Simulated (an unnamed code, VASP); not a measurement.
One calculation of Ti, two programs

File INCAR:

```
SYSTEM = Ti
PREC     = Accurate       ! precision mode
ENCUT    = 600            ! plane-wave cutoff, eV
EDIFF    = 1E-6           ! SCF threshold, eV
ISMEAR   = 0              ! smearing method
SIGMA    = 0.1            ! smearing width, eV
LREAL    = .False.        ! projectors in reciprocal space
LASPH    = .True.         ! aspherical terms in the spheres
NELM     = 100            ! most SCF steps
ALGO     = Normal         ! electronic algorithm
ISIF     = 3              ! what is computed and relaxed
LWAVE    = .False.        ! write WAVECAR
LCHARG   = .False.        ! write CHGCAR
GGA      = PE             ! functional
IBRION   = 2              ! ionic algorithm
NSW      = 90             ! ionic steps
EDIFFG   = -0.04          ! ionic threshold
```

Contents of KPOINTS:

```
Automatic mesh
0
Gamma
  2 2 2
  0 0 0
```

File POSCAR:

```
Ti
1.0
    0.0000000000      8.4511634600      8.4511634600
    8.4511634600      0.0000000000      8.4511634600
    8.4511634600      8.4511634600      0.0000000000
Ti
8
Direct
    0.8062530200      0.0645823300      0.0645823300
    0.1854176700      0.1854176700      0.1854176700
    0.1854176700      0.1854176700      0.4437469800
    0.1854176700      0.4437469800      0.1854176700
    0.0645823300      0.8062530200      0.0645823300
    0.0645823300      0.0645823300      0.0645823300
    0.0645823300      0.0645823300      0.8062530200
    0.4437469800      0.1854176700      0.1854176700
```

Input for the unnamed code:

```yaml
crystal:
  lattice:
    - [0.0, 8.45116346, 8.45116346]
    - [8.45116346, 0.0, 8.45116346]
    - [8.45116346, 8.45116346, 0.0]
  atoms:
    - { symbol: Ti, position: [0.80625302, 0.06458233, 0.06458233] }
    - { symbol: Ti, position: [0.18541767, 0.18541767, 0.18541767] }
    - { symbol: Ti, position: [0.18541767, 0.18541767, 0.44374698] }
    - { symbol: Ti, position: [0.18541767, 0.44374698, 0.18541767] }
    - { symbol: Ti, position: [0.06458233, 0.80625302, 0.06458233] }
    - { symbol: Ti, position: [0.06458233, 0.06458233, 0.06458233] }
    - { symbol: Ti, position: [0.06458233, 0.06458233, 0.80625302] }
    - { symbol: Ti, position: [0.44374698, 0.18541767, 0.18541767] }
basis:
  ecutwfc: 420
kpoints:
  mp_grid: { grid: [2, 2, 2] }
hamiltonian:
  xc: pbe
scf:
  occupations: { method: gaussian, width: 0.1 }
  lower_state_search: "off"
output:
  forces: true
  stress: true
  eigenvalues: true
relax:
  adjacent_minimum: "off"
  f_tol: 0.04
  max_steps: 70
  cell: { stress_tol: 0.4 }
```

Alike in both runs: task relaxation of cell and atoms; functional PBE; k mesh 2 × 2 × 2; occupations gaussian, width 0.1 eV; no spin polarisation.

```csv
,VASP,unnamed code
version,VASP 6.6.1,unnamed code
potentials or method,"VASP PAW PBE potentials, release 64 (Ti_sv), cutoff 600 eV","scalar-relativistic, plane waves, PAW"
valence electrons in the cell,96,96
```

```tsv
	VASP	unnamed code	unnamed code less VASP
gap on the k mesh at the Fermi level, each at its own relaxed structure (eV)	none	none	-
relaxed volume (Å³/atom)	91.92	92.75	+0.830
relaxed length of the cell vector where the two differ most in proportion (Å)	10.131	10.162	+0.0304
```

A gap of «none» marks a metal or a gap that the smearing closes.

Noted on VASP's run: the volume moved by over 15 %.

How long it took:

- unnamed code: 111 s of wall time on 1 thread of an Intel Xeon Platinum 8488C (Sapphire Rapids), started by `dft run input.yaml --threads 1 --pin off --max-ram 2560MiB --backend cpu --events-out ev --progress --plain --runs-dir out`.

Each time is that of a single run on a host shared with other jobs, which can slow it. The unnamed code's time covers its whole relaxation, of 9 steps. The unnamed code was a development build. These times show the scale of the cost.
